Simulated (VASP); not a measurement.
Here is a VASP 6.6.1 calculation.

INCAR

```
  ALGO = Normal
  DIPOL = 0.5 0.5 0.500
  EDIFF = 1E-6
  ENCUT = 520
  GGA = PE
  GGA_COMPAT = F
  IDIPOL = 3
  ISIF = 2
  ISMEAR = 0
  IVDW = 12
  LASPH = T
  LCHARG = F
  LDIPOL = T
  LREAL = F
  LWAVE = F
  NBANDS = 20
  NELM = 120
  NELMDL = -8
  PREC = Accurate
  SIGMA = 0.02
```

File KPOINTS:

```
k-points
0
Gamma
  9 9 1
```

POSCAR

```
SnO2
1.0
    3.3010000000      0.0000000000      0.0000000000
   -1.6505000000      2.8587498579      0.0000000000
    0.0000000000      0.0000000000     32.0000000000
Sn O
1 2
Direct
    0.0000000000      0.0000000000      0.5000000000
    0.3333333333      0.6666666667      0.5317343750
    0.6666666667      0.3333333333      0.4682656250
```

Potentials or basis: VASP PAW PBE potentials, release 64 (Sn_d, O).

Run with:

```sh
$ cat potpaw_PBE.64/Sn_d/POTCAR potpaw_PBE.64/O/POTCAR > POTCAR
$ mpirun -np 1 vasp_std > vasp.out
```

Q: Estimate the largest force.

A: 0.405 eV/Å.

Q: Estimate the dispersion energy per atom.

A: -0.111 eV.

Q: Predict the band gap on the k mesh.

A: 2.18 eV (least direct gap 2.67 eV).

Forces on the atoms (eV/Å):
```
Sn   0.000  0.000  0.000
O    0.000  0.000 -0.405
O    0.000  0.000  0.405
```

Caveat: spin-orbit coupling is left out, which moves the levels of the heavy elements.

The PBE+D3(BJ) single point behind this (3 atoms in its input) took 3.2 min of wall time on one MPI rank of Intel Xeon 8481C. The host was shared with other jobs, which can slow a run.
